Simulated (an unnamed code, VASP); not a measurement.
**InP in VASP and in the unnamed code**

File POSCAR:

```
InP
1.0
    0.0000000000      2.9092653808      2.9535689145
    2.9092653808      0.0000000000      2.9535689145
    2.9092653808      2.9092653808      0.0000000000
In P
1 1
Direct
    0.0000000000      0.0000000000      0.0000000000
    0.7500000000      0.7500000000      0.7500000000
```

File INCAR.step1:

```
PREC     = Accurate       # precision mode
ENCUT    = 520            # plane-wave cutoff, eV
ISMEAR   = 0              # smearing method
SIGMA    = 0.05           # smearing width, eV
LREAL    = F              # projectors in reciprocal space
LASPH    = T              # aspherical terms in the spheres
NELM     = 60             # most SCF steps
NBANDS   = 16             # bands
GGA      = PE             # functional
ALGO     = Normal         # electronic algorithm
EDIFF    = 1E-4           # SCF threshold, eV
LWAVE    = T              # write WAVECAR
LCHARG   = F              # write CHGCAR
```

File INCAR.step2:

```
PREC     = Accurate       # precision mode
ENCUT    = 520            # plane-wave cutoff, eV
EDIFF    = 1E-6           # SCF threshold, eV
ISMEAR   = 0              # smearing method
SIGMA    = 0.05           # smearing width, eV
LREAL    = F              # projectors in reciprocal space
LASPH    = T              # aspherical terms in the spheres
NELM     = 60             # most SCF steps
ALGO     = Normal         # electronic algorithm
ISIF     = 2              # what is computed and relaxed
LWAVE    = F              # write WAVECAR
LCHARG   = F              # write CHGCAR
METAGGA  = R2SCAN         # meta-GGA
LMIXTAU  = T            
NBANDS   = 16             # bands
ISTART   = 1
```

File KPOINTS:

```
Automatic mesh
0
Gamma
  8 8 8
```

Input for the unnamed code:

```yaml
crystal:
  lattice:
    - [0.0, 2.9092653808, 2.9535689145]
    - [2.9092653808, 0.0, 2.9535689145]
    - [2.9092653808, 2.9092653808, 0.0]
  atoms:
    - { symbol: In, position: [0.0, 0.0, 0.0] }
    - { symbol: P, position: [0.75, 0.75, 0.75] }
basis:
  ecutwfc: 500
kpoints:
  mp_grid: { grid: [8, 8, 8] }
hamiltonian:
  xc: r2scan
scf:
  occupations: { method: gaussian, width: 0.05 }
output:
  forces: true
  stress: true
  eigenvalues: true
```

Change from the starting cell: strain -0.015 along x and y, +0.000 along z, atoms carried along.

Alike in both runs: task single point; functional r2SCAN; k mesh 8 × 8 × 8; occupations gaussian, width 0.05 eV; no spin polarisation.

|  | VASP | unnamed code |
| --- | --- | --- |
| version | VASP 6.6.1 | unnamed code |
| potentials or method | VASP PAW PBE potentials, release 64 (In_d, P) | scalar-relativistic, plane waves, PAW |
| plane-wave cutoff (eV) | 520 | 500 |
| valence electrons in the cell | 18 | 18 |

The unnamed code gave:

| Quantity | Value |
| --- | --- |
| gap on the k mesh at the Fermi level (eV) | 1.18 |
| least direct gap on the mesh (eV) | 1.18 |
| pressure (GPa) | 2.2 |
| traceless stress, the component that is largest in VASP (GPa) | -0.45 |

Task: What did VASP give for the same quantities?

Result: gap on the k mesh at the Fermi level (eV): 1.18; least direct gap on the mesh (eV): 1.18; pressure (GPa): 2.1; traceless stress, the component that is largest in VASP (GPa): -0.46.

VASP's potentials were made for PBE, not for r2SCAN. With one functional, cell and mesh, what is left measures potentials, basis and numerics.

Time and hardware:

|  | VASP | unnamed code |
| --- | --- | --- |
| wall time | not given | 9.2 s |
| run on | 1 core | 2 threads |
| processor | Intel Xeon Platinum 8375C (Ice Lake) | Intel Xeon at 2.5 GHz (Skylake/Cascade Lake) |
| launch command | `mpirun -np 1 vasp_std > vasp.out` | `dft run input.yaml --threads 2 --pin off --max-ram 5120MiB --backend cpu --events-out ev --progress --plain --runs-dir out` |

Each run was timed once on a shared host, so it is rough. A time includes anything else that the run computed. The unnamed code was a development build.
